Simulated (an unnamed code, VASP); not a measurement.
# Ca4Pt in VASP and in the unnamed code

```
Ca Pt
1.0
     5.77974    0.00000    0.00000
     0.00000    5.77974    0.00000
     0.00000    0.00000    5.77974
Ca Pt
4 1
Cartesian
  0.0000 2.8899 2.8899
  2.8899 0.0000 2.8899
  2.8899 2.8899 0.0000
  0.0000 0.0000 0.0000
  2.8899 2.8899 2.8899
```

Alike in both runs: task single point; functional PBE; k mesh 8 × 8 × 8; occupations gaussian, width 0.1 eV; no spin polarisation.

|  | VASP | unnamed code |
| --- | --- | --- |
| version | VASP 6.6.1 | unnamed code |
| potentials or method | VASP PAW PBE potentials, release 64 (Ca_sv, Pt) | scalar-relativistic, plane waves, PAW |
| plane-wave cutoff (eV) | 520 | 420 |
| valence electrons in the cell | 50 | 58 |

```tsv
	VASP	unnamed code	unnamed code less VASP
gap on the k mesh at the Fermi level (eV)	none	none	-
pressure (GPa)	-1.5	-1.5	-0.03
```

A gap of «none» marks a metal or a gap that the smearing closes. VASP's potentials hold 50 valence electrons a cell and the unnamed code's 58, so a difference there can come from the potentials and not from the codes.

Neither program's run includes spin-orbit coupling.

How long it took:

|  | VASP | unnamed code |
| --- | --- | --- |
| wall time | not given | 5.1 s |
| run on | 1 core | 1 thread |
| processor | Intel Xeon 6975P-C (Granite Rapids) | AMD EPYC 9R14 (Zen 4) |
| launch command | `mpirun -np 1 vasp_std > vasp.out` | `dft run input.yaml --threads 1 --pin off --max-ram 2048MiB --backend cpu --events-out ev --progress --plain --runs-dir out` |

Each time is that of a single run on a host shared with other jobs, which can slow it. A run may also have computed things that aren't shown. The unnamed code was a development build. These times show the scale of the cost.
